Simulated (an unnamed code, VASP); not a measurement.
**One calculation of ZnF, two programs**

File INCAR:

```
SYSTEM = ZnF
PREC = Accurate
ENCUT = 600
EDIFF = 1E-6
ISMEAR = 0
SIGMA = 0.1
LREAL = .FALSE.
LASPH = .TRUE.
NELM = 120
ALGO = Normal
ISIF = 2
LWAVE = .FALSE.
LCHARG = .FALSE.
GGA = PE
NBANDS = 16
GGA_COMPAT = .FALSE.
```

The input KPOINTS:

```
Automatic mesh
0
G
  6 6 6
  0 0 0
```

Contents of POSCAR:

```
ZnF
1.0
    0.0000000000      2.4541159542      2.6192527287
    2.3073277102      0.0000000000      2.6192527287
    2.3073277102      2.4541159542      0.0000000000
Zn F
1 1
Direct
    0.0000000000      0.0000000000      0.0000000000
    0.5000000000      0.5000000000      0.5000000000
```

Input for the unnamed code:

```yaml
crystal:
  lattice:
    - [0.0, 2.4541159542, 2.6192527287]
    - [2.3073277102, 0.0, 2.6192527287]
    - [2.3073277102, 2.4541159542, 0.0]
  atoms:
    - { symbol: Zn, position: [0.0, 0.0, 0.0] }
    - { symbol: F, position: [0.5, 0.5, 0.5] }
basis:
  ecutwfc: 420
kpoints:
  mp_grid: { grid: [6, 6, 6] }
hamiltonian:
  xc: pbe
scf:
  occupations: { method: gaussian, width: 0.1 }
  lower_state_search: "off"
output:
  forces: true
  stress: true
  eigenvalues: true
```

Alike in both runs: task single point; functional PBE; k mesh 6 × 6 × 6; occupations gaussian, width 0.1 eV; no spin polarisation.

```csv
,VASP,unnamed code
version,VASP 6.6.1,unnamed code
potentials or method,"VASP PAW PBE potentials, release 64 (Zn, F), cutoff 600 eV","scalar-relativistic, plane waves, PAW"
valence electrons in the cell,19,19
```

VASP gave:

| Property | Result |
| --- | --- |
| gap on the k mesh at the Fermi level (eV) | none |
| pressure (GPa) | -1.0 |
| traceless stress, the component that is largest in VASP (GPa) | -1.41 |

Problem. Which values does the unnamed code return?

Solution. gap on the k mesh at the Fermi level (eV): none; pressure (GPa): -0.8; traceless stress, the component that is largest in VASP (GPa): -1.49.

A gap of «none» marks a metal or a gap that the smearing closes. With one functional, cell and mesh, what is left measures potentials, basis and numerics.

The k mesh is coarse, so the values compare programs but aren't converged.

Cost of the runs:

|  | unnamed code | VASP |
| --- | --- | --- |
| wall time | 1.7 s | not given |
| run on | 1 thread | 1 core |
| processor | Intel Xeon Platinum 8259CL (Skylake/Cascade Lake) | Intel Xeon Platinum 8259CL (Skylake/Cascade Lake) |
| launch command | `dft run input.yaml --threads 1 --pin off --max-ram 2560MiB --backend cpu --events-out ev --progress --plain --runs-dir out` | `mpirun -np 1 vasp_std > vasp.out` |

Each run was timed once on a shared host, so it is rough. A run may also have computed things that aren't shown. The unnamed code was a development build. These times show the scale of the cost.
